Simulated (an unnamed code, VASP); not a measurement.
Two plane-wave programs on Sr2Pt

Contents of INCAR:

```
  PREC = Accurate
  ENCUT = 600
  EDIFF = 1E-6
  ISMEAR = -1
  SIGMA = 0.05
  LREAL = F
  LASPH = T
  NELM = 100
  ALGO = Normal
  ISIF = 3
  LWAVE = F
  LCHARG = F
  IBRION = 2
  NSW = 70
  EDIFFG = -0.005
```

Contents of KPOINTS:

```
Automatic mesh
0
Gamma
  8 8 8
```

The input POSCAR:

```
Sr2Pt
1.0
    0.0000000000      3.8812947153      3.8812947153
    3.8812947153      0.0000000000      3.8812947153
    3.8812947153      3.8812947153      0.0000000000
Pt Sr
1 2
Direct
    0.0000000000      0.0000000000      0.0000000000
    0.2500000000      0.2500000000      0.2500000000
    0.7500000000      0.7500000000      0.7500000000
```

Input for the unnamed code:

```yaml
crystal:
  lattice:
    - [0.0, 3.8812947153, 3.8812947153]
    - [3.8812947153, 0.0, 3.8812947153]
    - [3.8812947153, 3.8812947153, 0.0]
  atoms:
    - { symbol: Pt, position: [0.0, 0.0, 0.0] }
    - { symbol: Sr, position: [0.25, 0.25, 0.25] }
    - { symbol: Sr, position: [0.75, 0.75, 0.75] }
kpoints:
  mp_grid: { grid: [8, 8, 8] }
scf:
  occupations: { method: fermi_dirac, width: 0.05 }
hamiltonian:
  xc: lda
  pseudopotentials: { kind: paw }
output:
  forces: true
  stress: true
relax:
  f_tol: 0.005
  max_steps: 50
  cell: {}
```

Alike in both runs: task relaxation of cell and atoms; functional LDA; k mesh 8 × 8 × 8; occupations fermi-dirac, width 0.05 eV; no spin polarisation.

|  | VASP | unnamed code |
| --- | --- | --- |
| version | VASP 6.6.1 | unnamed code |
| potentials or method | VASP PAW LDA potentials, release 64 (Pt, Sr_sv) | PAW with the unnamed code's default frozen-core files, scalar-relativistic |
| plane-wave cutoff (eV) | 600 | 420 |
| valence electrons in the cell | 30 | 38 |

VASP gave:

| Quantity | Value |
| --- | --- |
| relaxed volume (Å³/atom) | 30.82 |
| relaxed cell length with the largest relative difference (Å) | 5.075 |

Problem. Estimate the unnamed code's values.

Solution. Relaxed volume (Å³/atom): 30.60; relaxed cell length with the largest relative difference (Å): 5.064.

LDA's correlation is that of Perdew and Zunger in VASP and of Perdew and Wang (1992) in the unnamed code. VASP's potentials hold 30 valence electrons a cell and the unnamed code's 38, so a difference there can come from the potentials and not from the codes.

Spin-orbit coupling is off throughout. Noted on VASP's run: the volume moved by over 15 %.

Run times:

- unnamed code: 9.4 s of wall time on 1 thread of an Intel Xeon 6975P-C (Granite Rapids), started by `dft run input.yaml --threads 1 --pin off --max-ram 3072MiB --backend cpu --events-out ev --progress --plain --runs-dir out`.

Each run was timed once on a shared host, so it is rough. The unnamed code's time covers its whole relaxation, of 6 steps. The unnamed code was a development build. These times show the scale of the cost.
